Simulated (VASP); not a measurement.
A run of VASP 6.6.1 is set up as follows.

Contents of INCAR:

```
PREC     = Accurate       # precision mode
ENCUT    = 600            # plane-wave cutoff, eV
EDIFF    = 1E-6           # SCF threshold, eV
ISMEAR   = 0              # smearing method
SIGMA    = 0.2            # smearing width, eV
LREAL    = F              # projectors in reciprocal space
LASPH    = T              # aspherical terms in the spheres
NELM     = 120            # most SCF steps
ALGO     = Normal         # electronic algorithm
ISIF     = 2              # what is computed and relaxed
LWAVE    = F              # write WAVECAR
LCHARG   = T              # write CHGCAR
GGA      = PE             # functional
LELF     = T              # ELF
LVHAR    = T            
NBANDS   = 26             # bands
GGA_COMPAT= F
```

Contents of KPOINTS:

```
Automatic mesh
0
Gamma
  4 4 4
```

Contents of POSCAR:

```
SiC3
1.0
    4.3220955764     -0.0000000026      0.0000000000
   -2.1610477860      3.7430445680      0.0000000000
    0.0000000000      0.0000000000      3.9272355075
Si C
2 6
Direct
    0.3333333333      0.6666666667      0.5000000000
    0.6666666667      0.3333333333      0.5000000000
    0.2283660661      0.0000000000      0.1927728419
    0.0000000000      0.2283660661      0.1927728419
    0.7716339339      0.7716339339      0.1927728419
    0.0000000000      0.7716339339      0.8072271581
    0.7716339339      0.0000000000      0.8072271581
    0.2283660661      0.2283660661      0.8072271581
```

Potentials or basis: VASP PAW PBE potentials, release 64 (Si, C).

The run is started by

```bash
$ cat potpaw_PBE.64/Si/POTCAR potpaw_PBE.64/C/POTCAR > POTCAR
$ mpirun -np 1 vasp_std > vasp.out
```

Task: What does it give for the band gap on the k mesh?

Result: Zero (bands 16 and 17 overlap by 2.13 eV).

Task: Predict the largest force.

Result: 0.036 eV/Å.

Task: Predict the pressure.

Result: -0.4 GPa.

Forces on the atoms (eV/Å):
```
Si   0.000  0.000  0.000
Si   0.000  0.000  0.000
C    0.036  0.000  0.001
C   -0.018  0.031  0.001
C   -0.018 -0.031  0.001
C    0.018 -0.031 -0.001
C   -0.036  0.000 -0.001
C    0.018  0.031 -0.001
```

Caveat: the k points lie up to 0.42 Å⁻¹ apart, too coarse for converged energies and pressures of a metal.

Timing: the PBE single point behind this (8 atoms in its input) took 21 s of wall time on one MPI rank of Intel Xeon 8481C. The host was shared, so the time is rough.
